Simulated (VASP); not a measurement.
# Al9N in VASP: a series of runs, part 2 of 2

VASP 6.6.1. The steps go on from the part before.

## (3) Single point, PBEsol

File INCAR:

```
  PREC = Accurate
  ENCUT = 520
  EDIFF = 1E-7
  ISMEAR = 0
  SIGMA = 0.1
  LREAL = False
  LASPH = True
  NELM = 80
  ALGO = Normal
  ISIF = 2
  LWAVE = False
  LCHARG = True
  LDIPOL = True
  IDIPOL = 3
  DIPOL = 0.5 0.5 0.418
  GGA = PS
  LELF = True
  LVHAR = True
  LVACPOTAV = True
  NBANDS = 27
```

File KPOINTS:

```
regular mesh
0
Gamma
  12 12 1
```

File POSCAR:

```
Al9N
1.0
    2.8360890834      0.0000000000      0.0000000000
   -1.4180445417      2.4561251936      0.0000000000
    0.0000000000      0.0000000000     34.1378324787
Al N
9 1
Direct
    0.3333333333      0.6666666667      0.1171720554
    0.0000000000      0.0000000000      0.1854391565
    0.6666666667      0.3333333333      0.2537062577
    0.0000000000      0.0000000000      0.3219733588
    0.3333333333      0.6666666667      0.3896661213
    0.0000000000      0.0000000000      0.4573304602
    0.6666666667      0.3333333333      0.5260691494
    0.0000000000      0.0000000000      0.5941774940
    0.3333333333      0.6666666667      0.6631303406
    0.6666666667      1.3333333333      0.6756892353
```

Potentials or basis: VASP PAW PBE potentials, release 64 (Al, N).

The run is started by

```sh
> cat potpaw_PBE.64/Al/POTCAR potpaw_PBE.64/N/POTCAR > POTCAR
> mpirun -np 1 vasp_std > vasp.out
```

OUTCAR:

```text
PREC = Accurate
   ENCUT = 520
   EDIFF = 1E-7
   ISMEAR = 0
   LREAL = False
   LASPH = True
   NELM = 80
   ISIF = 2
   GGA = PS

 ion  position               nearest neighbor table
   1  0.333  0.667  0.117-   2 2.85   2 2.85   2 2.85
   2  0.000  0.000  0.185-   1 2.85   1 2.85   1 2.85   3 2.85   3 2.85   3 2.85
   3  0.667  0.333  0.254-   4 2.85   4 2.85   4 2.85   2 2.85   2 2.85   2 2.85
   4  0.000  0.000  0.322-   5 2.83   5 2.83   5 2.83   3 2.85   3 2.85   3 2.85
   5  0.333  0.667  0.390-   6 2.83   6 2.83   6 2.83   4 2.83   4 2.83   4 2.83
   6  0.000  0.000  0.457-   5 2.83   5 2.83   5 2.83   7 2.86   7 2.86   7 2.86
   7  0.667  0.333  0.526-   8 2.84   8 2.84   8 2.84   6 2.86   6 2.86   6 2.86
   8  0.000  0.000  0.594-   7 2.84   7 2.84   7 2.84   9 2.87   9 2.87   9 2.87
   9  0.333  0.667  0.663-  10 1.69  10 1.69  10 1.69   8 2.87   8 2.87   8 2.87
  10  0.667  0.333  0.676-   9 1.69   9 1.69   9 1.69

  LATTYP: Found a hexagonal cell.
 ALAT       =     2.8360890834
 C/A-ratio  =    12.0369394172

  Lattice vectors:

 A1 = (   2.8360890834,   0.0000000000,   0.0000000000)
 A2 = (  -1.4180445417,   2.4561251936,   0.0000000000)
 A3 = (   0.0000000000,   0.0000000000,  34.1378324787)

Analysis of symmetry for initial positions (statically):
=====================================================================
 Subroutine PRICEL returns:
 Original cell was already a primitive cell.

 Routine SETGRP: Setting up the symmetry group for a
 hexagonal supercell.

 Subroutine GETGRP returns: Found  6 space group operations
 (whereof  6 operations were pure point group operations)
 out of a pool of 24 trial point group operations.

The static configuration has the point symmetry C_3v.

Analysis of symmetry for dynamics (positions and initial velocities):
=====================================================================
 Subroutine PRICEL returns:
 Original cell was already a primitive cell.

 Routine SETGRP: Setting up the symmetry group for a
 hexagonal supercell.

 Subroutine GETGRP returns: Found  6 space group operations
 (whereof  6 operations were pure point group operations)
[... 150 lines left out ...]

 dipolmoment           0.000000      0.000000     -0.021104 electrons x Angstroem

 number of electron      31.9999999 magnetization

 dipolmoment           0.000000      0.000000      0.085891 electrons x Angstroem

 Free energy of the ion-electron system (eV)
  ---------------------------------------------------
  ext. energy  EPLUGINS =         0.00000000
  ---------------------------------------------------
  free energy    TOTEN  =       -45.12976017 eV

  energy without entropy =      -45.10838571  energy(sigma->0) =      -45.11907294

 E-fermi :   2.9744     XC(G=0):  -6.9865

 val. band max:        2.9727035540   @ k =   0.2500   0.2500   0.0000
 cond. band min:       2.9776631677   @ k =   0.4167   0.0000   0.0000
 fundamental gap:      0.0049596138
 Fermi energy:         2.9744375650

 k-point     1 :       0.0000    0.0000    0.0000
  band No.  band energies     occupation
      1     -12.5817      2.00000
      2      -8.1197      2.00000
      3      -7.8258      2.00000
      4      -7.3828      2.00000
      5      -6.7547      2.00000
      6      -5.9495      2.00000
[... 559 lines left out ...]
     26       5.1322      0.00000
     27       5.3300      0.00000

------------------------ aborting loop because EDIFF is reached ----------------------------------------

  FORCE on cell =-STRESS in cart. coord.  units (eV):
  Direction    XX          YY          ZZ          XY          YZ          ZX
  --------------------------------------------------------------------------------------
  -------------------------------------------------------------------------------------
  Total       10.0092870     10.0092870      1.9824549      0.0000000      0.0000000      0.0000000
  in kB       67.4384243     67.4384243     13.3569586      0.0000000      0.0000000      0.0000000
  external PRESSURE =      49.4112691 kB  Pullay stress =       0.0000000 kB

 VOLUME and BASIS-vectors are now :
 -----------------------------------------------------------------------------
  energy-cutoff  :      520.00
  volume of cell :      237.80
      direct lattice vectors                 reciprocal lattice vectors
     2.836089083  0.000000000  0.000000000     0.352598233  0.203572685  0.000000000
    -1.418044542  2.456125194  0.000000000     0.000000000  0.407145370  0.000000000
     0.000000000  0.000000000 34.137832479     0.000000000  0.000000000  0.029293014

 POSITION                                       TOTAL-FORCE (eV/Angst)
 -----------------------------------------------------------------------------------
     -0.00000      1.63742      4.00000         0.000000      0.000000     -0.017502
      0.00000      0.00000      6.33049         0.000000     -0.000000      0.027823
      1.41804      0.81871      8.66098        -0.000000      0.000000     -0.020484
      0.00000      0.00000     10.99147         0.000000      0.000000     -0.001211
     -0.00000      1.63742     13.30236         0.000000     -0.000000     -0.040524
      0.00000      0.00000     15.61227         0.000000      0.000000      0.101278
      1.41804      0.81871     17.95886        -0.000000      0.000000     -0.147256
      0.00000      0.00000     20.28393         0.000000      0.000000     -0.619116
     -0.00000      1.63742     22.63783        -0.000000      0.000000      0.690499
      1.41804      0.81871     23.06657        -0.000000      0.000000      0.026493
 -----------------------------------------------------------------------------------
    total drift:                               -0.000000      0.000000     -0.000143

  FREE ENERGIE OF THE ION-ELECTRON SYSTEM (eV)
  ---------------------------------------------------
  free  energy   TOTEN  =       -45.1297601672 eV

  energy  without entropy=      -45.1083857122  energy(sigma->0) =      -45.11907294

 vacuum level on the upper side and lower side of the slab         9.387         7.156
```

Run time: 7.4 min. Hardware: 1 thread of Intel Xeon Platinum 8259CL at 2.50GHz (Skylake/Cascade Lake), shared host; peak memory 0.42 GiB.

What came out:

```
Free energy            : -45.1298 eV
Largest force          : 0.690 eV/Å
Band gap on the k mesh : zero (bands 16 and 17 overlap by 3.18 eV)
```

Forces on the atoms (eV/Å):
```
Al   0.000  0.000 -0.018
Al   0.000  0.000  0.028
Al   0.000  0.000 -0.020
Al   0.000  0.000 -0.001
Al   0.000  0.000 -0.041
Al   0.000  0.000  0.101
Al   0.000  0.000 -0.147
Al   0.000  0.000 -0.619
Al   0.000  0.000  0.690
N    0.000  0.000  0.026
```

Caveat: the PAW data sets were made with another functional, which shifts forces and pressure a little.

## (4) Single point, PBEsol

File INCAR:

```
SYSTEM = Al9N
PREC = Accurate
ENCUT = 520
EDIFF = 1E-6
ISMEAR = 0
SIGMA = 0.1
LREAL = .False.
LASPH = .True.
NELM = 80
ALGO = Normal
ISIF = 2
LWAVE = .False.
LCHARG = .False.
LDIPOL = .True.
IDIPOL = 3
DIPOL = 0.5 0.5 0.418
GGA = PS
NBANDS = 27
```

File KPOINTS:

```
Automatic mesh
0
Gamma
  12 12 1
  0 0 0
```

Changes to POSCAR since step 3:

```diff
@@ -17,2 +17,2 @@
     0.3333333333      0.6666666667      0.6631303406
-    0.6666666667      1.3333333333      0.6756892353
+    1.0000000000      1.0000000000      0.6737672956
```

The run is started by

```sh
> cat potpaw_PBE.64/Al/POTCAR potpaw_PBE.64/N/POTCAR > POTCAR
> mpirun -np 1 vasp_std > vasp.out
```

It took 6.1 min on 1 thread of Intel Xeon Platinum 8259CL at 2.50GHz (Skylake/Cascade Lake), shared host; peak memory 0.4 GiB.

The run converged. Its results:

```
Free energy            : -45.3886 eV
Largest force          : 0.194 eV/Å
Band gap on the k mesh : zero (bands 16 and 17 overlap by 3.28 eV)
```

Forces on the atoms (eV/Å):
```
Al   0.000  0.000 -0.025
Al   0.000  0.000  0.053
Al   0.000  0.000 -0.026
Al   0.000  0.000 -0.016
Al   0.000  0.000 -0.026
Al   0.000  0.000  0.044
Al   0.000  0.000 -0.188
Al   0.000  0.000 -0.041
Al   0.000  0.000  0.194
N    0.000  0.000  0.031
```

Levels at points of the mesh, in eV from the Fermi level:
```tsv
k point	band 12	band 13	band 14	band 15	band 16	band 17	band 18	band 19
(0.00, 0.00, 0.00)	-1.95	-1.63	-1.63	-0.45	1.18	2.77	3.99	4.79
(0.50, 0.00, 0.00)	-2.83	-2.56	-2.47	-2.06	-1.59	-0.86	-0.49	0.33
```

Caveat: the PAW data sets were made with another functional, which shifts forces and pressure a little.

## (5) The runs side by side

| cell | gap on the mesh (eV) | largest force (eV/Å) |
| --- | --- | --- |
| as given, atomic positions A | none | 0.30 |
| as given, atomic positions B | none | 0.69 |
| as given, atomic positions C | none | 0.19 |

Alike in all rows: task single point; level PBEsol; potentials or basis VASP PAW PBE potentials, release 64 (Al, N); no spin polarisation; k mesh 12 × 12 × 1; cutoff (eV) 520; smearing gaussian 0.1 eV.

Caveats: the PAW data sets were made with another functional, which shifts forces and pressure a little.

Total energies depend on the potentials used, so only differences within one code and one set of settings carry meaning.

The gap in the log of VASP goes by the Fermi energy; the results here count the filled bands.